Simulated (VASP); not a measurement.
TiS2, 3 atoms in the cell. The cell holds a slab with vacuum, 3 atoms: a = 3.369 Å, b = 3.369 Å, c = 21.060 Å, α = 90.00°, β = 90.00°, γ = 120.00°. 

```yaml
Program: VASP 6.6.1
Task: single point
Functional: PBE
Dispersion: D3(BJ)
Potentials_or_basis: VASP PAW PBE potentials, release 64 (S, Ti_sv)
Cutoff: 400 eV
k_mesh: 12 × 12 × 1
Occupations: gaussian, width 0.04 eV
Spin: no spin polarisation
Dipole_correction: yes
Further_INCAR_settings: ALGO = Normal; EDIFF = 1e-06; NBANDS = 19; NELMDL = -8
```

Potentials or basis: VASP PAW PBE potentials, release 64 (S, Ti_sv).

The run is started by

```sh
$ cat potpaw_PBE.64/S/POTCAR potpaw_PBE.64/Ti_sv/POTCAR > POTCAR
$ mpirun -np 1 vasp_std > vasp.out
```

Hardware: 1 thread of Intel Xeon 8481C (shared host).

Question: Estimate the wall time of this run.

Answer: Run time: 100 s on 1 thread of Intel Xeon 8481C (shared host), peak memory 0.29 GiB. Counts: scf iterations 30, k points 19.
